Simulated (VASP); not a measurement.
# Al2GaN3 (P31m) in VASP: relaxation of cell and atoms with PBE

Aim: the relaxation of cell and atoms of Al2GaN3 with PBE.

Everything below comes from runs of VASP 6.6.1. Logs are shortened: lines on timing, memory, paths and dates and some standing lists are left out, and cuts for length are marked.

### 1 The cell of the first run

It takes space group P31m (No. 157, trigonal). Conventional cell: a = 5.469 Å, b = 5.469 Å, c = 5.103 Å, α = 90.00°, β = 90.00°, γ = 120.00°. Within 2.5 Å of Al (site symmetry m) lie 4 N at 1.91 to 1.92 Å. Al (site symmetry 3m) has 4 N at 1.89 to 1.91 Å within 2.5 Å. Within 2.6 Å of Ga (site symmetry 3) lie 4 N at 1.96 to 1.98 Å. N (site symmetry m) has 2 Al at 1.89 to 1.91 Å and 2 Ga at 1.96 Å within 2.5 Å. N (site symmetry 3m) has 4 Al at 1.91 to 1.92 Å within 2.5 Å. Within 2.5 Å of N (site symmetry 3) lie 3 Al at 1.91 Å and 1 Ga at 1.98 Å.

### 2 Relaxation of cell and atoms, PBE

INCAR

```
PREC = Accurate
ENCUT = 600
EDIFF = 1E-6
ISMEAR = 0
SIGMA = 0.1
LREAL = F
LASPH = T
NELM = 80
ALGO = Normal
ISIF = 3
LWAVE = F
LCHARG = F
GGA = PE
IBRION = 2
NSW = 90
EDIFFG = -0.04
```

KPOINTS

```
Automatic mesh
0
Gamma
  6 6 4
```

POSCAR

```
Al2GaN3
1.0
    5.4685279571      0.0000000000      0.0000000000
   -2.7342639785      4.7358841321      0.0000000000
    0.0000000000      0.0000000000      5.1031560700
Al Ga N
4 2 6
Direct
    0.6687973566      0.0000000000      0.9972547002
    0.3312026434      0.3312026434      0.9972547002
    0.0000000000      0.6687973566      0.9972547002
    0.0000000000      0.0000000000      0.4986360208
    0.6666666667      0.3333333333      0.4985224039
    0.3333333333      0.6666666667      0.4985224039
    0.6755291097      0.0000000000      0.3715540653
    0.3244708903      0.3244708903      0.3715540653
    0.0000000000      0.6755291097      0.3715540653
    0.0000000000      0.0000000000      0.8738579029
    0.6666666667      0.3333333333      0.8870174860
    0.3333333333      0.6666666667      0.8870174860
```

Potentials or basis: VASP PAW PBE potentials, release 64 (Al, Ga_d, N).

Command:

```
> cat potpaw_PBE.64/Al/POTCAR potpaw_PBE.64/Ga_d/POTCAR potpaw_PBE.64/N/POTCAR > POTCAR
> mpirun -np 1 vasp_std > vasp.out
```

OUTCAR:

```text
PREC = Accurate
   ENCUT = 600
   EDIFF = 1E-6
   ISMEAR = 0
   LREAL = F
   LASPH = T
   NELM = 80
   ISIF = 3
   GGA = PE
   IBRION = 2
   NSW = 90
   EDIFFG = -0.04

 ion  position               nearest neighbor table
   1  0.669  0.000  0.997-   7 1.91  11 1.91  12 1.91  10 1.92   4 3.12   5 3.13   6 3.13   4 3.13
                             3 3.14   2 3.14   3 3.17   2 3.17   2 3.17   3 3.17
   2  0.331  0.331  0.997-   8 1.91  12 1.91  11 1.91  10 1.92   4 3.12   6 3.13   5 3.13   4 3.13
                             3 3.14   1 3.14   1 3.17   3 3.17   1 3.17   3 3.17
   3  0.000  0.669  0.997-   9 1.91  12 1.91  11 1.91  10 1.92   4 3.12   6 3.13   5 3.13   4 3.13
                             2 3.14   1 3.14   1 3.17   2 3.17   2 3.17   1 3.17
   4  0.000  0.000  0.499-   9 1.89   8 1.89   7 1.89  10 1.91   3 3.12   2 3.12   1 3.12   3 3.13
                             2 3.13   1 3.13
   5  0.667  0.333  0.499-   7 1.96   9 1.96   8 1.96  11 1.98   1 3.13   3 3.13   2 3.13
   6  0.333  0.667  0.499-   9 1.96   7 1.96   8 1.96  12 1.98   3 3.13   1 3.13   2 3.13
   7  0.676  0.000  0.372-   4 1.89   1 1.91   5 1.96   6 1.96
   8  0.324  0.324  0.372-   4 1.89   2 1.91   6 1.96   5 1.96
   9  0.000  0.676  0.372-   4 1.89   3 1.91   6 1.96   5 1.96
  10  0.000  0.000  0.874-   4 1.91   3 1.92   2 1.92   1 1.92
  11  0.667  0.333  0.887-   1 1.91   3 1.91   2 1.91   5 1.98
  12  0.333  0.667  0.887-   3 1.91   1 1.91   2 1.91   6 1.98

  LATTYP: Found a hexagonal cell.
 ALAT       =     5.4685279571
 C/A-ratio  =     0.9331864279

  Lattice vectors:

 A1 = (   5.4685279571,   0.0000000000,   0.0000000000)
 A2 = (  -2.7342639785,   4.7358841321,   0.0000000000)
 A3 = (   0.0000000000,   0.0000000000,   5.1031560700)

Analysis of symmetry for initial positions (statically):
=====================================================================
 Subroutine PRICEL returns:
 Original cell was already a primitive cell.

 Routine SETGRP: Setting up the symmetry group for a
 hexagonal supercell.

 Subroutine GETGRP returns: Found  6 space group operations
 (whereof  6 operations were pure point group operations)
 out of a pool of 24 trial point group operations.

The static configuration has the point symmetry C_3v.

Analysis of symmetry for dynamics (positions and initial velocities):
=====================================================================
 Subroutine PRICEL returns:
 Original cell was already a primitive cell.

 Routine SETGRP: Setting up the symmetry group for a
 hexagonal supercell.

[... 137 lines left out ...]
   EFERMI =   0.00;   METHOD = LEGACY
   ISMEAR =     0;   SIGMA  =   0.10  broadening in eV -4-tet -1-fermi 0-gaus
   EFERMI_NEDOS =   21; number of points for ismear=-14 and -15
   IALGO  =     38    algorithm
   IMIX   =      4    mixing-type and parameters
     AMIX     =   0.40;   BMIX     =  1.00
     AMIX_MAG =   1.60;   BMIX_MAG =  1.00
  volume/ion in A,a.u.               =      11.01        74.32
  Fermi-wavevector in a.u.,A,eV,Ry     =   1.311820  2.478981 23.413892  1.720873
  Thomas-Fermi vector in A             =   2.442255
   LORBIT       =      0    0 simple, 1 ext, 2 COOP (PROOUT), +10 PAW based schemes
   GGA     = PE    functional components
   LHFCALC =     F    Hartree Fock is set to
   AEXX    =    0.0000 exact exchange contribution
   IVDW    =     0    specifies the selected vdW correction
   LEPSILON=     F    determine dielectric tensor
   LRPA    =     F    only Hartree local field effects (RPA)
 conjugate gradient relaxation of ions
 non-spin polarized calculation
 Gauss-broadening in eV      SIGMA  =   0.10
  energy-cutoff  :      600.00
  volume of cell :      132.16
 maximum number of plane-waves:      4425
 NGX is ok and might be reduce to    48
   NGX = 21   NGY = 21   NGZ = 21

 number of electron      67.9999998 magnetization

 Free energy of the ion-electron system (eV)
  ---------------------------------------------------
  ext. energy  EPLUGINS =         0.00000000
  ---------------------------------------------------
  free energy    TOTEN  =       -83.82875661 eV

  energy without entropy =      -83.82875661  energy(sigma->0) =      -83.82875661

 E-fermi :   6.0193     XC(G=0): -11.0772

 val. band max:        5.5636061570   @ k =   0.0000   0.0000   0.0000
 cond. band min:       8.7714603163   @ k =   0.0000   0.0000   0.0000
 fundamental gap:      3.2078541594
 Fermi energy:         6.0193181736

 k-point     1 :       0.0000    0.0000    0.0000
  band No.  band energies     occupation
      1      -9.6776      2.00000
      2      -8.4368      2.00000
      3      -8.4368      2.00000
      4      -8.3986      2.00000
      5      -7.9973      2.00000
      6      -7.3517      2.00000
[... 1045 lines left out ...]
     40      11.4294      0.00000
     41      13.5120      0.00000

------------------------ aborting loop because EDIFF is reached ----------------------------------------

  FORCE on cell =-STRESS in cart. coord.  units (eV):
  Direction    XX          YY          ZZ          XY          YZ          ZX
  --------------------------------------------------------------------------------------
  -------------------------------------------------------------------------------------
  Total       -0.2536523     -0.2536523     -0.1936746     -0.0000000     -0.0000000     -0.0000000
  in kB       -3.0749573     -3.0749573     -2.3478643     -0.0000000     -0.0000000     -0.0000000
  external PRESSURE =      -2.8325929 kB  Pullay stress =       0.0000000 kB

 VOLUME and BASIS-vectors are now :
 -----------------------------------------------------------------------------
  energy-cutoff  :      600.00
  volume of cell :      132.16
      direct lattice vectors                 reciprocal lattice vectors
     5.468527957  0.000000000  0.000000000     0.182864568  0.105576907  0.000000000
    -2.734263979  4.735884132  0.000000000     0.000000000  0.211153815  0.000000000
     0.000000000  0.000000000  5.103156070     0.000000000  0.000000000  0.195957166

 POSITION                                       TOTAL-FORCE (eV/Angst)
 -----------------------------------------------------------------------------------
      3.65734      0.00000      5.08915        -0.000215      0.000000      0.001788
      0.90560      1.56854      5.08915         0.000108      0.000186      0.001788
     -1.82867      3.16735      5.08915         0.000108     -0.000186      0.001788
      0.00000      0.00000      2.54462        -0.000000      0.000000      0.002529
      2.73426      1.57863      2.54404        -0.000000     -0.000000     -0.001292
     -0.00000      3.15726      2.54404        -0.000000      0.000000     -0.001292
      3.69415      0.00000      1.89610         0.019498     -0.000000     -0.012747
      0.88719      1.53666      1.89610        -0.009749     -0.016886     -0.012747
     -1.84707      3.19923      1.89610        -0.009749      0.016886     -0.012747
      0.00000      0.00000      4.45943        -0.000000     -0.000000     -0.005463
      2.73426      1.57863      4.52659        -0.000000      0.000000      0.019198
     -0.00000      3.15726      4.52659        -0.000000      0.000000      0.019198
 -----------------------------------------------------------------------------------
    total drift:                               -0.000002     -0.000003     -0.001049

  FREE ENERGIE OF THE ION-ELECTRON SYSTEM (eV)
  ---------------------------------------------------
  free  energy   TOTEN  =       -83.8287566077 eV

  energy  without entropy=      -83.8287566077  energy(sigma->0) =      -83.82875661

 reached required accuracy - stopping structural energy minimisation
```

CONTCAR:

```text
Al2GaN3
   1.00000000000000
     5.4685279571000001    0.0000000000000000    0.0000000000000000
    -2.7342639785000000    4.7358841320999998    0.0000000000000000
     0.0000000000000000    0.0000000000000000    5.1031560699999998
  Al              Ga              N
     4     2     6
Direct
     0.6687973566000025    0.0000000000000000    0.9972547002000027
     0.3312026433999975    0.3312026433999975    0.9972547002000027
     0.0000000000000000    0.6687973566000025    0.9972547002000027
     0.0000000000000000    0.0000000000000000    0.4986360207999994
     0.6666666667000030    0.3333333332999970    0.4985224038999974
     0.3333333332999970    0.6666666667000030    0.4985224038999974
     0.6755291097000011    0.0000000000000000    0.3715540653000033
     0.3244708902999989    0.3244708902999989    0.3715540653000033
     0.0000000000000000    0.6755291097000011    0.3715540653000033
     0.0000000000000000    0.0000000000000000    0.8738579028999993
     0.6666666667000030    0.3333333332999970    0.8870174859999977
     0.3333333332999970    0.6666666667000030    0.8870174859999977

  0.00000000E+00  0.00000000E+00  0.00000000E+00
  0.00000000E+00  0.00000000E+00  0.00000000E+00
  0.00000000E+00  0.00000000E+00  0.00000000E+00
  0.00000000E+00  0.00000000E+00  0.00000000E+00
  0.00000000E+00  0.00000000E+00  0.00000000E+00
  0.00000000E+00  0.00000000E+00  0.00000000E+00
  0.00000000E+00  0.00000000E+00  0.00000000E+00
  0.00000000E+00  0.00000000E+00  0.00000000E+00
  0.00000000E+00  0.00000000E+00  0.00000000E+00
  0.00000000E+00  0.00000000E+00  0.00000000E+00
  0.00000000E+00  0.00000000E+00  0.00000000E+00
  0.00000000E+00  0.00000000E+00  0.00000000E+00
```

Run time: 2.3 min. Hardware: 1 thread of Intel Xeon Platinum 8488C (Sapphire Rapids), shared host; peak memory 0.37 GiB.

Results:

```yaml
Free_energy: -83.8288 eV
Pressure_after_relaxing: -0.3 GPa
Largest_force_after_relaxing: 0.023 eV/Å
Band_gap_on_the_k_mesh: 3.21 eV, direct
```

Forces on the atoms (eV/Å):
```
Al   0.000  0.000  0.002
Al   0.000  0.000  0.002
Al   0.000  0.000  0.002
Al   0.000  0.000  0.003
Ga   0.000  0.000 -0.001
Ga   0.000  0.000 -0.001
N    0.019  0.000 -0.013
N   -0.010 -0.017 -0.013
N   -0.010  0.017 -0.013
N    0.000  0.000 -0.005
N    0.000  0.000  0.019
N    0.000  0.000  0.019
```

Final structure:
```
Al Ga N
1.0
     5.46853    0.00000    0.00000
    -2.73426    4.73588    0.00000
     0.00000    0.00000    5.10316
Al Ga N
4 2 6
Direct
  0.66880 0.00000 0.99725
  0.33120 0.33120 0.99725
  0.00000 0.66880 0.99725
  0.00000 0.00000 0.49864
  0.66667 0.33333 0.49852
  0.33333 0.66667 0.49852
  0.67553 0.00000 0.37155
  0.32447 0.32447 0.37155
  0.00000 0.67553 0.37155
  0.00000 0.00000 0.87386
  0.66667 0.33333 0.88702
  0.33333 0.66667 0.88702
```

Caveat: the relaxation stopped at its first step, so nothing moved. Expect the measured gap to be larger: semilocal functionals such as PBE lack the derivative discontinuity.
